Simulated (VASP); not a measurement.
A run of VASP 6.6.1:

The input INCAR:

```
SYSTEM = CuSn3
PREC = Accurate ; ENCUT = 600
EDIFF = 1E-7 ; ISMEAR = 0
SIGMA = 0.2 ; LREAL = .False.
LASPH = .True. ; NELM = 120
ALGO = Normal ; ISIF = 3
LWAVE = .False. ; LCHARG = .False.
GGA = PE ; IBRION = 2
NSW = 36 ; EDIFFG = -0.08
GGA_COMPAT = .False. ; NELMIN = 4
```

The input KPOINTS:

```
Automatic mesh
0
Gamma
  4 4 4
  0 0 0
```

POSCAR

```
CuSn3
1.0
    4.5420324400      0.0000000000      0.0000000000
    0.0000000000      4.5420324400      0.0000000000
    0.0000000000      0.0000000000      4.5420324400
Cu Sn
1 3
Direct
    0.5000000000      0.5000000000      0.5000000000
    0.5000000000      0.0000000000      0.0000000000
    0.0000000000      0.5000000000      0.0000000000
    0.0000000000      0.0000000000      0.5000000000
```

Potentials or basis: VASP PAW PBE potentials, release 64 (Cu, Sn_d).

The run is started by

```sh
$ cat potpaw_PBE.64/Cu/POTCAR potpaw_PBE.64/Sn_d/POTCAR > POTCAR
$ mpirun -np 1 vasp_std > vasp.out
```

Hardware: 1 thread of Intel(R) Xeon(R) Processor (Emerald Rapids), with other jobs on the host.

Task: Estimate the wall time of this run.

Result: Run time: 57 s on 1 thread of Intel(R) Xeon(R) Processor (Emerald Rapids) (shared host), peak memory 0.22 GiB. Counts: scf iterations 27, k points 10, ion steps 2.
